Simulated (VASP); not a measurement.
# La2O3 (P-62m) in VASP: single point with r2SCAN

Aim: the single point of La2O3 with r2SCAN.

Program: VASP 6.6.1. These are calculated values, not measurements. Logs are shortened: lines on timing, memory, paths and dates and some standing lists are left out, and cuts for length are marked.

### Step 1. The cell of the first run

It takes space group P-62m (No. 189, hexagonal). Conventional cell: a = 6.410 Å, b = 6.410 Å, c = 3.375 Å, α = 90.00°, β = 90.00°, γ = 120.00°. Within 3.4 Å of La (site symmetry -6) lie 6 O at 2.50 Å and 2 La at 3.38 Å. O (site symmetry m2m) has 4 La at 2.50 Å and 6 O at 3.21 to 3.38 Å within 3.4 Å.

### Step 2. Single point, r2SCAN

POSCAR

```
La2O3
1.0
    6.4097197481      0.0000000000      0.0000000000
   -3.2048598741      5.5509804604      0.0000000000
    0.0000000000      0.0000000000      3.3750307645
La O
2 3
Direct
    0.3333333333      0.6666666667      0.5000000000
    0.6666666667      0.3333333333      0.5000000000
    0.4919860000      0.4919860000      0.0000000000
    0.0000000000      0.5080140000      0.0000000000
    0.5080140000      0.0000000000      0.0000000000
```

INCAR.step1

```
SYSTEM = La2O3
PREC = Accurate ; ENCUT = 880
ISMEAR = 0 ; SIGMA = 0.01
LREAL = .False. ; LASPH = .True.
NELM = 300 ; NBANDS = 28
GGA = PE ; ALGO = All
EDIFF = 1E-5 ; LWAVE = .True.
LCHARG = .False. ; GGA_COMPAT = .False.
LMAXMIX = 6 ; ISEARCH = 1
KPAR = 4
```

INCAR.step2

```
SYSTEM = La2O3
PREC = Accurate ; ENCUT = 880
EDIFF = 1E-6 ; ISMEAR = 0
SIGMA = 0.01 ; LREAL = .False.
LASPH = .True. ; NELM = 300
ALGO = All ; ISIF = 2
LWAVE = .False. ; LCHARG = .False.
METAGGA = R2SCAN ; LMIXTAU = .True.
NBANDS = 28 ; ISTART = 1
GGA_COMPAT = .False. ; LMAXMIX = 6
ISEARCH = 1 ; KPAR = 4
```

KPOINTS

```
regular mesh
0
Gamma
  6 6 6
  0 0 0
```

Potentials or basis: VASP PAW PBE potentials, release 64 (La, O).

Command:

```
$ cat potpaw_PBE.64/La/POTCAR potpaw_PBE.64/O/POTCAR > POTCAR
$ cp INCAR.step1 INCAR
$ mpirun -np 4 vasp_std > vasp.out
$ cp INCAR.step2 INCAR
$ mpirun -np 4 vasp_std > vasp.out
```

OUTCAR:

```text
SYSTEM = La2O3
   PREC = Accurate
   ENCUT = 880
   EDIFF = 1E-6
   ISMEAR = 0
   LREAL = .False.
   LASPH = .True.
   NELM = 300
   ISIF = 2
   METAGGA = R2SCAN
   ISTART = 1

 ion  position               nearest neighbor table
   1  0.333  0.667  0.500-   4 2.50   4 2.50   3 2.50   3 2.50   5 2.50   5 2.50
   2  0.667  0.333  0.500-   3 2.50   3 2.50   4 2.50   4 2.50   5 2.50   5 2.50
   3  0.492  0.492  0.000-   2 2.50   2 2.50   1 2.50   1 2.50
   4  0.000  0.508  0.000-   1 2.50   1 2.50   2 2.50   2 2.50
   5  0.508  0.000  0.000-   2 2.50   2 2.50   1 2.50   1 2.50

  LATTYP: Found a hexagonal cell.
 ALAT       =     6.4097197481
 C/A-ratio  =     0.5265488816

  Lattice vectors:

 A1 = (   6.4097197481,   0.0000000000,   0.0000000000)
 A2 = (  -3.2048598741,   5.5509804604,   0.0000000000)
 A3 = (   0.0000000000,   0.0000000000,   3.3750307645)

Analysis of symmetry for initial positions (statically):
=====================================================================
 Subroutine PRICEL returns:
 Original cell was already a primitive cell.

 Routine SETGRP: Setting up the symmetry group for a
 hexagonal supercell.

 Subroutine GETGRP returns: Found 12 space group operations
 (whereof 12 operations were pure point group operations)
 out of a pool of 24 trial point group operations.

The static configuration has the point symmetry D_3h.

Analysis of symmetry for dynamics (positions and initial velocities):
=====================================================================
 Subroutine PRICEL returns:
 Original cell was already a primitive cell.

 Routine SETGRP: Setting up the symmetry group for a
 hexagonal supercell.

 Subroutine GETGRP returns: Found 12 space group operations
 (whereof 12 operations were pure point group operations)
 out of a pool of 24 trial point group operations.

The dynamic configuration has the point symmetry D_3h.

 Subroutine INISYM returns: Found 12 space group operations
 (whereof 12 operations are pure point group operations),
 and found     1 'primitive' translations

----------------------------------------------------------------------------------------

                                     Primitive cell

  volume of cell :     120.0844

  direct lattice vectors                    reciprocal lattice vectors
     6.409719748  0.000000000  0.000000000     0.156013061  0.090074178  0.000000000
    -3.204859874  5.550980460  0.000000000     0.000000000  0.180148355  0.000000000
     0.000000000  0.000000000  3.375030764     0.000000000  0.000000000  0.296293595

  length of vectors
     6.409719748  6.409720032  3.375030764     0.180148363  0.180148355  0.296293595

  position of ions in fractional coordinates (direct lattice)
     0.333333333  0.666666667  0.500000000
     0.666666667  0.333333333  0.500000000
     0.491986000  0.491986000  0.000000000
     0.000000000  0.508014000  0.000000000
     0.508014000  0.000000000  0.000000000

  ion indices of the primitive-cell ions
   primitive index   ion index
                 1           1
                 2           2
                 3           3
                 4           4
                 5           5

----------------------------------------------------------------------------------------

 KPOINTS: regular mesh

Automatic generation of k-mesh.
 Grid dimensions read from file:
 generate k-points for:    6    6    6

 Generating k-lattice:

  Cartesian coordinates                     Fractional coordinates (reciprocal lattice)
     0.026002177  0.015012363  0.000000000     0.166666667 -0.000000000  0.000000000
     0.000000000  0.030024726  0.000000000     0.000000000  0.166666667  0.000000000
     0.000000000  0.000000000  0.049382266     0.000000000  0.000000000  0.166666667

  Length of vectors
     0.030024727  0.030024726  0.049382266

  Shift w.r.t. Gamma in fractional coordinates (k-lattice)
     0.000000000  0.000000000  0.000000000

 Subroutine IBZKPT returns following result:
 ===========================================

 Found     28 irreducible k-points:

 Following reciprocal coordinates:
            Coordinates               Weight
  0.000000  0.000000  0.000000      1.000000
  0.166667  0.000000  0.000000      6.000000
  0.333333  0.000000  0.000000      6.000000
  0.500000  0.000000  0.000000      3.000000
  0.166667  0.166667  0.000000      6.000000
  0.333333  0.166667  0.000000     12.000000
[... 16 lines left out ...]
  0.166667  0.000000  0.500000      6.000000
  0.333333  0.000000  0.500000      6.000000
 [... further k-points ...]
   k-points           NKPTS =     28   k-points in BZ     NKDIM =     28   number of bands    NBANDS=     28
   number of dos      NEDOS =    301   number of ions     NIONS =      5
   total plane-waves  NPLWV = 147456
   dimension x,y,z NGX =    64 NGY =   64 NGZ =   36
   dimension x,y,z NGXF=   128 NGYF=  128 NGZF=   72
   ions per type =               2   3
   NGX,Y,Z   is equivalent  to a cutoff of  16.60, 16.60, 17.73 a.u.
   NGXF,Y,Z  is equivalent  to a cutoff of  33.20, 33.20, 35.47 a.u.
 SYSTEM =  La2O3
   PREC   = accura    normal or accurate (medium, high low for compatibility)
   ISTART =      1    job   : 0-new  1-cont  2-samecut
   ICHARG =      0    charge: 1-file 2-atom 10-const
   ISPIN  =      1    spin polarized calculation?
   LNONCOLLINEAR =      F non collinear calculations
   LSORBIT =      F    spin-orbit coupling
   LASPH  =      T    aspherical Exc in radial PAW
   ENCUT  =  880.0 eV  64.68 Ry    8.04 a.u.  15.50 15.50  8.16*2*pi/ulx,y,z
   NELM   =    300;   NELMIN=  2; NELMDL=  0     # of ELM steps
   EDIFF  = 0.1E-05   stopping-criterion for ELM
   LREAL  =      F    real-space projection
   EDIFFG = 0.1E-04   stopping-criterion for IOM
   NSW    =      0    number of steps for IOM
   IBRION =     -1    ionic relax: 0-MD 1-quasi-New 2-CG
   NFREE  =      0    steps in history (QN), initial steepest desc. (CG)
   ISIF   =      2    stress and relaxation
   ISYM   =      2    0-nonsym 1-usesym 2-fastsym
   POTIM  = 0.5000    time-step for ionic-motion
   TEBEG  =    0.0;   TEEND  =   0.0 temperature during run
   PSTRESS=    0.0 pullay stress
   NELECT =      40.0000    total number of electrons
   NUPDOWN=      -1.0000    fix difference up-down
   EMIN   =  10.00;   EMAX   =-10.00  energy-range for DOS
   EFERMI =   0.00;   METHOD = LEGACY
   ISMEAR =     0;   SIGMA  =   0.01  broadening in eV -4-tet -1-fermi 0-gaus
   EFERMI_NEDOS =   21; number of points for ismear=-14 and -15
   IALGO  =     58    algorithm
   IMIX   =      4    mixing-type and parameters
     AMIX     =   0.40;   BMIX     =  1.00
     AMIX_MAG =   1.60;   BMIX_MAG =  1.00
  volume/ion in A,a.u.               =      24.02       162.07
  Fermi-wavevector in a.u.,A,eV,Ry     =   1.134835  2.144527 17.522265  1.287850
  Thomas-Fermi vector in A             =   2.271539
   LORBIT       =      0    0 simple, 1 ext, 2 COOP (PROOUT), +10 PAW based schemes
   METAGGA = R2SCAN    functional components
   LHFCALC =     F    Hartree Fock is set to
   AEXX    =    0.0000 exact exchange contribution
   IVDW    =     0    specifies the selected vdW correction
   LEPSILON=     F    determine dielectric tensor
   LRPA    =     F    only Hartree local field effects (RPA)
 non-spin polarized calculation
 Gauss-broadening in eV      SIGMA  =   0.01
  energy-cutoff  :      880.00
  volume of cell :      120.08
 maximum number of plane-waves:      7156
 NGX is ok and might be reduce to    64

 number of electron      39.9999997 magnetization

 Free energy of the ion-electron system (eV)
  ---------------------------------------------------
  ext. energy  EPLUGINS =         0.00000000
  ---------------------------------------------------
  free energy    TOTEN  =       -94.63514592 eV

  energy without entropy =      -94.63514592  energy(sigma->0) =      -94.63514592

 E-fermi :   2.5405     XC(G=0):  -8.5736

 val. band max:        2.4176789389   @ k =   0.0000   0.0000   0.5000
 cond. band min:       4.6224402155   @ k =   0.0000   0.0000   0.0000
 fundamental gap:      2.2047612766
 Fermi energy:         2.5404533021

 k-point     1 :       0.0000    0.0000    0.0000
  band No.  band energies     occupation
      1     -29.0489      2.00000
      2     -28.8741      2.00000
      3     -15.4439      2.00000
      4     -15.4439      2.00000
      5     -14.0760      2.00000
      6     -12.1379      2.00000
[... 20 lines left out ...]
     27       7.7413      0.00000
     28       7.7507      0.00000

 k-point     2 :       0.1667    0.0000    0.0000
  band No.  band energies     occupation
      1     -29.0389      2.00000
      2     -28.8847      2.00000
      3     -15.4469      2.00000
      4     -15.3847      2.00000
      5     -14.1999      2.00000
      6     -12.1227      2.00000
[... 20 lines left out ...]
     27       7.7517      0.00000
     28       7.7565      0.00000

 k-point     3 :       0.3333    0.0000    0.0000
  band No.  band energies     occupation
      1     -29.0128      2.00000
      2     -28.9118      2.00000
      3     -15.4528      2.00000
      4     -15.2267      2.00000
      5     -14.4684      2.00000
      6     -12.0914      2.00000
[... 20 lines left out ...]
     27       7.7406      0.00000
     28       7.7904      0.00000

 k-point     4 :       0.5000    0.0000    0.0000
  band No.  band energies     occupation
      1     -28.9917      2.00000
      2     -28.9334      2.00000
      3     -15.4558      2.00000
      4     -15.0951      2.00000
      5     -14.6482      2.00000
      6     -12.0753      2.00000
[... 578 lines left out ...]
     27       7.4834      0.00000
     28       7.4898      0.00000

 k-point    23 :       0.1667    0.0000    0.5000
  band No.  band energies     occupation
      1     -28.7772      2.00000
      2     -28.6639      2.00000
      3     -15.9810      2.00000
      4     -14.4879      2.00000
      5     -14.2076      2.00000
      6     -12.8053      2.00000
[... 20 lines left out ...]
     27       7.4968      0.00000
     28       7.5424      0.00000

 k-point    24 :       0.3333    0.0000    0.5000
  band No.  band energies     occupation
      1     -28.7579      2.00000
      2     -28.6837      2.00000
      3     -15.8160      2.00000
      4     -14.9257      2.00000
      5     -14.2081      2.00000
      6     -12.5278      2.00000
[... 20 lines left out ...]
     27       7.5622      0.00000
     28       7.7129      0.00000

 [... further k-points ...]

------------------------ aborting loop because EDIFF is reached ----------------------------------------

  FORCE on cell =-STRESS in cart. coord.  units (eV):
  Direction    XX          YY          ZZ          XY          YZ          ZX
  --------------------------------------------------------------------------------------
  -------------------------------------------------------------------------------------
  Total       -2.2606340     -2.2606343     -6.6974787      0.0000000      0.0000000     -0.0000000
  in kB      -30.1615990    -30.1616025    -89.3584132      0.0000000      0.0000000     -0.0000000
  external PRESSURE =     -49.8938716 kB  Pullay stress =       0.0000000 kB

 VOLUME and BASIS-vectors are now :
 -----------------------------------------------------------------------------
  energy-cutoff  :      880.00
  volume of cell :      120.08
      direct lattice vectors                 reciprocal lattice vectors
     6.409719748  0.000000000  0.000000000     0.156013061  0.090074178  0.000000000
    -3.204859874  5.550980460  0.000000000     0.000000000  0.180148355  0.000000000
     0.000000000  0.000000000  3.375030764     0.000000000  0.000000000  0.296293595

 POSITION                                       TOTAL-FORCE (eV/Angst)
 -----------------------------------------------------------------------------------
     -0.00000      3.70065      1.68752         0.000000      0.000000      0.000000
      3.20486      1.85033      1.68752        -0.000000      0.000000      0.000000
      1.57675      2.73100      0.00000         0.041850      0.072487      0.000000
     -1.62811      2.81998      0.00000         0.041850     -0.072487     -0.000000
      3.25623      0.00000      0.00000        -0.083701      0.000000     -0.000000
 -----------------------------------------------------------------------------------
    total drift:                               -0.000001      0.000000      0.000000

  FREE ENERGIE OF THE ION-ELECTRON SYSTEM (eV)
  ---------------------------------------------------
  free  energy   TOTEN  =       -94.6351459171 eV

  energy  without entropy=      -94.6351459171  energy(sigma->0) =      -94.63514592
```

Run time: 11 min. Hardware: 4 MPI ranks of AMD EPYC 9R45 (Zen 5), shared host; peak memory 0.7 GiB.

Results:

```
Free energy            : -94.6351 eV
Pressure               : -5.0 GPa
Largest force          : 0.084 eV/Å
Band gap on the k mesh : 2.20 eV (least direct gap 2.53 eV)
```

Forces on the atoms (eV/Å):
```
La   0.000  0.000  0.000
La   0.000  0.000  0.000
O    0.042  0.072  0.000
O    0.042 -0.072  0.000
O   -0.084  0.000  0.000
```

Caveat: the stress differs along the axes, from -9 to -3 GPa; the PAW data sets were made with another functional, which shifts forces and pressure a little; spin-orbit coupling is left out, which moves the levels of the heavy elements. A k mesh can miss the band edges.
